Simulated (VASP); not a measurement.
Here is a VASP 6.6.1 calculation.

File INCAR:

```
PREC = Accurate ; ENCUT = 600
EDIFF = 1E-6 ; ISMEAR = -1
SIGMA = 0.08 ; LREAL = False
LASPH = True ; NELM = 100
ALGO = Normal ; ISIF = 3
LWAVE = False ; LCHARG = False
GGA = CA ; IBRION = 2
NSW = 32 ; EDIFFG = -0.005
PSTRESS = 2500.0
```

The input KPOINTS:

```
regular mesh
0
Gamma
  14 14 14
```

POSCAR

```
Lu
1.0
    0.0000000000      2.2986845670      2.2986845670
    2.2986845670      0.0000000000      2.2986845670
    2.2986845670      2.2986845670      0.0000000000
Lu
2
Direct
   -0.1250000000     -0.1250000000     -0.1250000000
    0.1250000000      0.1250000000      0.1250000000
```

Potentials or basis: VASP PAW PBE potentials, release 64 (Lu).

Run with:

```console
$ cat potpaw_PBE.64/Lu/POTCAR > POTCAR
$ mpirun -np 1 vasp_std > vasp.out
```

(1) Estimate the band gap on the k mesh.

(2) Estimate the relaxed volume.

(3) Estimate the relaxed cell.

(4) What does it give for the space group after relaxing (to 0.1 Å)?

Results:

(1) zero (bands 25 and 26 overlap by 1.97 eV).

(2) 12.80 Å³/atom.

(3) a = 3.308 Å, b = 3.308 Å, c = 3.308 Å, α = 60.00°, β = 60.00°, γ = 60.00°.

(4) Fd-3m (No. 227).

Caveat: the cell is relaxed towards a set pressure, so the run minimises the enthalpy, not the energy; atoms lie so close that the PAW spheres overlap strongly, which falsifies energies and pressures; the PAW data sets were made with another functional, which shifts forces and pressure a little; spin-orbit coupling is left out, which moves the levels of the heavy elements.

Cost: the LDA cell relaxation behind this (2 atoms in its input) took 16 min of wall time on one MPI rank of Intel Xeon Platinum 8488C (Sapphire Rapids). The host was shared, so the time is rough.
